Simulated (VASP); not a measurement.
# SiC in VASP: single point with r2SCAN+rVV10

Aim: the single point of SiC with r2SCAN+rVV10.

Program: VASP 6.6.1. These are calculated values, not measurements. Logs are shortened: lines on timing, memory, paths and dates and some standing lists are left out, and cuts for length are marked.

## (1) The cell of the first run

The cell holds a slab with vacuum, 2 atoms: a = 3.046 Å, b = 3.046 Å, c = 22.600 Å, α = 90.00°, β = 90.00°, γ = 120.00°.

## (2) Single point, r2SCAN+rVV10

POSCAR reads:

```
SiC
1.0
    3.0455690824      0.0000000000      0.0000000000
   -1.5227845412      2.6375401944      0.0000000000
    0.0000000000      0.0000000000     22.6000000000
Si C
1 1
Direct
    0.3333333333      0.6666666667      0.3338207375
    0.6666666667      0.3333333333      0.3335456048
```

INCAR.step1 reads:

```
PREC = Accurate ; ENCUT = 580
ISMEAR = 0 ; SIGMA = 0.04
LREAL = F ; LASPH = T
NELM = 120 ; LDIPOL = T
IDIPOL = 3 ; DIPOL = 0.5 0.5 0.334
NBANDS = 11 ; GGA = PE
ALGO = Normal ; EDIFF = 1E-5
LWAVE = T ; LCHARG = F
GGA_COMPAT = F ; NELMDL = -8
```

INCAR.step2 reads:

```
PREC = Accurate ; ENCUT = 580
EDIFF = 1E-6 ; ISMEAR = 0
SIGMA = 0.04 ; LREAL = F
LASPH = T ; NELM = 120
ALGO = Normal ; ISIF = 2
LWAVE = F ; LCHARG = F
LDIPOL = T ; IDIPOL = 3
DIPOL = 0.5 0.5 0.334 ; METAGGA = R2SCAN
LMIXTAU = T ; LUSE_VDW = T
IVDW_NL = 2 ; BPARAM = 11.95
CPARAM = 0.0093 ; NBANDS = 11
ISTART = 1 ; GGA_COMPAT = F
```

KPOINTS reads:

```
Automatic mesh
0
Gamma
  12 12 1
```

Potentials or basis: VASP PAW PBE potentials, release 64 (Si, C).

Started as:

```bash
> cat potpaw_PBE.64/Si/POTCAR potpaw_PBE.64/C/POTCAR > POTCAR
> cp INCAR.step1 INCAR
> mpirun -np 1 vasp_std > vasp.out
> cp INCAR.step2 INCAR
> mpirun -np 1 vasp_std > vasp.out
```

OUTCAR:

```text
PREC = Accurate
   ENCUT = 580
   EDIFF = 1E-6
   ISMEAR = 0
   LREAL = F
   LASPH = T
   NELM = 120
   ISIF = 2
   METAGGA = R2SCAN
   IVDW_NL = 2
   BPARAM = 11.95
   ISTART = 1

 ion  position               nearest neighbor table
   1  0.333  0.667  0.334-   2 1.76   2 1.76   2 1.76
   2  0.667  0.333  0.334-   1 1.76   1 1.76   1 1.76

  LATTYP: Found a hexagonal cell.
 ALAT       =     3.0455690824
 C/A-ratio  =     7.4206164393

  Lattice vectors:

 A1 = (   3.0455690824,   0.0000000000,   0.0000000000)
 A2 = (  -1.5227845412,   2.6375401944,   0.0000000000)
 A3 = (   0.0000000000,   0.0000000000,  22.6000000000)

Analysis of symmetry for initial positions (statically):
=====================================================================
 Subroutine PRICEL returns:
 Original cell was already a primitive cell.

 Routine SETGRP: Setting up the symmetry group for a
 hexagonal supercell.

 Subroutine GETGRP returns: Found  6 space group operations
 (whereof  6 operations were pure point group operations)
 out of a pool of 24 trial point group operations.

The static configuration has the point symmetry C_3v.

Analysis of symmetry for dynamics (positions and initial velocities):
=====================================================================
 Subroutine PRICEL returns:
 Original cell was already a primitive cell.

 Routine SETGRP: Setting up the symmetry group for a
 hexagonal supercell.

 Subroutine GETGRP returns: Found  6 space group operations
 (whereof  6 operations were pure point group operations)
 out of a pool of 24 trial point group operations.

The dynamic configuration has the point symmetry C_3v.

 Subroutine INISYM returns: Found  6 space group operations
 (whereof  6 operations are pure point group operations),
 and found     1 'primitive' translations

----------------------------------------------------------------------------------------

                                     Primitive cell

  volume of cell :     181.5415

  direct lattice vectors                    reciprocal lattice vectors
     3.045569082  0.000000000  0.000000000     0.328345860  0.189570571  0.000000000
    -1.522784541  2.637540194  0.000000000     0.000000000  0.379141141  0.000000000
     0.000000000  0.000000000 22.600000000     0.000000000  0.000000000  0.044247788

  length of vectors
     3.045569082  3.045569082 22.600000000     0.379141141  0.379141141  0.044247788

  position of ions in fractional coordinates (direct lattice)
     0.333333333  0.666666667  0.333820737
     0.666666667  0.333333333  0.333545605

  ion indices of the primitive-cell ions
   primitive index   ion index
                 1           1
                 2           2

----------------------------------------------------------------------------------------

 KPOINTS: Automatic mesh

Automatic generation of k-mesh.
 Grid dimensions read from file:
 generate k-points for:   12   12    1

 Generating k-lattice:

  Cartesian coordinates                     Fractional coordinates (reciprocal lattice)
     0.027362155  0.015797548  0.000000000     0.083333333 -0.000000000  0.000000000
     0.000000000  0.031595095  0.000000000     0.000000000  0.083333333  0.000000000
     0.000000000  0.000000000  0.044247788     0.000000000  0.000000000  1.000000000

  Length of vectors
     0.031595095  0.031595095  0.044247788

  Shift w.r.t. Gamma in fractional coordinates (k-lattice)
     0.000000000  0.000000000  0.000000000

 Subroutine IBZKPT returns following result:
 ===========================================

 Found     19 irreducible k-points:

 Following reciprocal coordinates:
            Coordinates               Weight
  0.000000  0.000000  0.000000      1.000000
  0.083333 -0.000000  0.000000      6.000000
  0.166667  0.000000  0.000000      6.000000
  0.250000 -0.000000  0.000000      6.000000
  0.333333 -0.000000  0.000000      6.000000
  0.416667  0.000000  0.000000      6.000000
[... 11 lines left out ...]
  0.333333  0.250000  0.000000     12.000000
  0.333333  0.333333  0.000000      2.000000
   k-points           NKPTS =     19   k-points in BZ     NKDIM =     19   number of bands    NBANDS=     11
   number of dos      NEDOS =    301   number of ions     NIONS =      2
   total plane-waves  NPLWV = 103680
   dimension x,y,z NGX =    24 NGY =   24 NGZ =  180
   dimension x,y,z NGXF=    48 NGYF=   48 NGZF=  360
   ions per type =               1   1
   NGX,Y,Z   is equivalent  to a cutoff of  13.10, 13.10, 13.24 a.u.
   NGXF,Y,Z  is equivalent  to a cutoff of  26.20, 26.20, 26.48 a.u.
 SYSTEM =  unknown system
   PREC   = accura    normal or accurate (medium, high low for compatibility)
   ISTART =      1    job   : 0-new  1-cont  2-samecut
   ICHARG =      0    charge: 1-file 2-atom 10-const
   ISPIN  =      1    spin polarized calculation?
   LNONCOLLINEAR =      F non collinear calculations
   LSORBIT =      F    spin-orbit coupling
   LASPH  =      T    aspherical Exc in radial PAW
   ENCUT  =  580.0 eV  42.63 Ry    6.53 a.u.   5.98  5.98 44.38*2*pi/ulx,y,z
   NELM   =    120;   NELMIN=  2; NELMDL=  0     # of ELM steps
   EDIFF  = 0.1E-05   stopping-criterion for ELM
   LREAL  =      F    real-space projection
   EDIFFG = 0.1E-04   stopping-criterion for IOM
   NSW    =      0    number of steps for IOM
   IBRION =     -1    ionic relax: 0-MD 1-quasi-New 2-CG
   NFREE  =      0    steps in history (QN), initial steepest desc. (CG)
   ISIF   =      2    stress and relaxation
   ISYM   =      2    0-nonsym 1-usesym 2-fastsym
   POTIM  = 0.5000    time-step for ionic-motion
   TEBEG  =    0.0;   TEEND  =   0.0 temperature during run
   PSTRESS=    0.0 pullay stress
   NELECT =       8.0000    total number of electrons
   NUPDOWN=      -1.0000    fix difference up-down
   EMIN   =  10.00;   EMAX   =-10.00  energy-range for DOS
   EFERMI =   0.00;   METHOD = LEGACY
   ISMEAR =     0;   SIGMA  =   0.04  broadening in eV -4-tet -1-fermi 0-gaus
   EFERMI_NEDOS =   21; number of points for ismear=-14 and -15
   IALGO  =     38    algorithm
   IMIX   =      4    mixing-type and parameters
     AMIX     =   0.40;   BMIX     =  1.00
     AMIX_MAG =   1.60;   BMIX_MAG =  1.00
  volume/ion in A,a.u.               =      90.77       612.55
  Fermi-wavevector in a.u.,A,eV,Ry     =   0.578246  1.092727  4.549363  0.334369
  Thomas-Fermi vector in A             =   1.621475
   LORBIT       =      0    0 simple, 1 ext, 2 COOP (PROOUT), +10 PAW based schemes
   METAGGA = R2SCAN    functional components
   LHFCALC =     F    Hartree Fock is set to
   AEXX    =    0.0000 exact exchange contribution
   IVDW_NL    =     2    kernel type
   BPARAM     =11.9500
   IVDW    =     0    specifies the selected vdW correction
   LEPSILON=     F    determine dielectric tensor
   LRPA    =     F    only Hartree local field effects (RPA)
 non-spin polarized calculation
 Gauss-broadening in eV      SIGMA  =   0.04
  energy-cutoff  :      580.00
  volume of cell :      181.54
 maximum number of plane-waves:      5820
 NGX is ok and might be reduce to    24
   NGX = 11   NGY = 11   NGZ = 89

 number of electron       7.9999999 magnetization

 dipolmoment           0.000000      0.000000     -0.001532 electrons x Angstroem

 Free energy of the ion-electron system (eV)
  ---------------------------------------------------
  ext. energy  EPLUGINS =         0.00000000
  ---------------------------------------------------
  free energy    TOTEN  =       -17.91245955 eV

  energy without entropy =      -17.91245955  energy(sigma->0) =      -17.91245955

 E-fermi :  -3.5080     XC(G=0):  -1.9188

 val. band max:       -3.6869881647   @ k =   0.3333   0.3333   0.0000
 cond. band min:      -0.7636273891   @ k =   0.5000  -0.0000   0.0000
 fundamental gap:      2.9233607756
 Fermi energy:        -3.5080369988

 k-point     1 :       0.0000    0.0000    0.0000
  band No.  band energies     occupation
      1     -18.3228      2.00000
      2      -7.7828      2.00000
      3      -5.0084      2.00000
      4      -5.0084      2.00000
      5      -0.2191      0.00000
      6       1.4128      0.00000
      7       1.6378      0.00000
      8       2.3863      0.00000
      9       2.4067      0.00000
     10       3.7137      0.00000
     11       3.9988      0.00000

 k-point     2 :       0.0833   -0.0000    0.0000
  band No.  band energies     occupation
      1     -18.1997      2.00000
      2      -7.6517      2.00000
      3      -5.5234      2.00000
      4      -5.1519      2.00000
      5      -0.0324      0.00000
      6       1.5530      0.00000
      7       1.7899      0.00000
      8       2.5455      0.00000
      9       2.5481      0.00000
     10       3.8590      0.00000
     11       4.1075      0.00000

 k-point     3 :       0.1667    0.0000    0.0000
  band No.  band energies     occupation
      1     -17.8347      2.00000
      2      -7.2626      2.00000
      3      -6.7800      2.00000
      4      -5.5083      2.00000
      5       0.4294      0.00000
      6       1.9560      0.00000
      7       2.2354      0.00000
      8       2.9111      0.00000
      9       2.9412      0.00000
     10       3.6557      0.00000
     11       4.2816      0.00000
[... 197 lines left out ...]
 k-point    18 :       0.3333    0.2500    0.0000
  band No.  band energies     occupation
      1     -14.8155      2.00000
      2     -11.2000      2.00000
      3      -9.1181      2.00000
      4      -3.9706      2.00000
      5      -0.4963      0.00000
      6       3.9111      0.00000
      7       4.2108      0.00000
      8       5.5089      0.00000
      9       7.0504      0.00000
     10       7.1220      0.00000
     11       7.3946      0.00000

 k-point    19 :       0.3333    0.3333    0.0000
  band No.  band energies     occupation
      1     -14.5832      2.00000
      2     -11.1388      2.00000
      3      -9.6729      2.00000
      4      -3.6870      2.00000
      5      -0.6704      0.00000
      6       3.7499      0.00000
      7       4.4321      0.00000
      8       6.0277      0.00000
      9       7.6301      0.00000
     10       8.5069      0.00000
     11       8.5257      0.00000

------------------------ aborting loop because EDIFF is reached ----------------------------------------

 vacuum level on the upper side and lower side of the slab       (xc-potential included)         0.040         0.068

  FORCE on cell =-STRESS in cart. coord.  units (eV):
  Direction    XX          YY          ZZ          XY          YZ          ZX
  --------------------------------------------------------------------------------------
  -------------------------------------------------------------------------------------
  Total        1.2864850      1.2864850     -0.0209238      0.0000000      0.0000000     -0.0000000
  in kB       11.3537499     11.3537499     -0.1846611      0.0000000      0.0000000     -0.0000000
  external PRESSURE =       7.5076129 kB  Pullay stress =       0.0000000 kB

 VOLUME and BASIS-vectors are now :
 -----------------------------------------------------------------------------
  energy-cutoff  :      580.00
  volume of cell :      181.54
      direct lattice vectors                 reciprocal lattice vectors
     3.045569082  0.000000000  0.000000000     0.328345860  0.189570571  0.000000000
    -1.522784541  2.637540194  0.000000000     0.000000000  0.379141141  0.000000000
     0.000000000  0.000000000 22.600000000     0.000000000  0.000000000  0.044247788

 POSITION                                       TOTAL-FORCE (eV/Angst)
 -----------------------------------------------------------------------------------
     -0.00000      1.75836      7.54435        -0.000000     -0.000000     -0.037685
      1.52278      0.87918      7.53813         0.000000      0.000000      0.037685
 -----------------------------------------------------------------------------------
    total drift:                                0.000000     -0.000000     -0.000018

  FREE ENERGIE OF THE ION-ELECTRON SYSTEM (eV)
  ---------------------------------------------------
  free  energy   TOTEN  =       -17.9124595470 eV

  energy  without entropy=      -17.9124595470  energy(sigma->0) =      -17.91245955

 vacuum level on the upper side and lower side of the slab         1.538         1.563
```

Run time: 8.7 min. Hardware: 1 thread of Intel Xeon Platinum 8259CL at 2.50GHz (Skylake/Cascade Lake), shared host; peak memory 0.71 GiB.

What came out:

```
Free energy            : -17.9125 eV
Largest force          : 0.038 eV/Å
Band gap on the k mesh : 2.92 eV (least direct gap 3.02 eV)
```

Forces in eV/Å, atoms in the order of the input:
```
Si   0.000  0.000 -0.038
C    0.000  0.000  0.038
```

Caveat: the PAW data sets were made with another functional, which shifts forces and pressure a little.
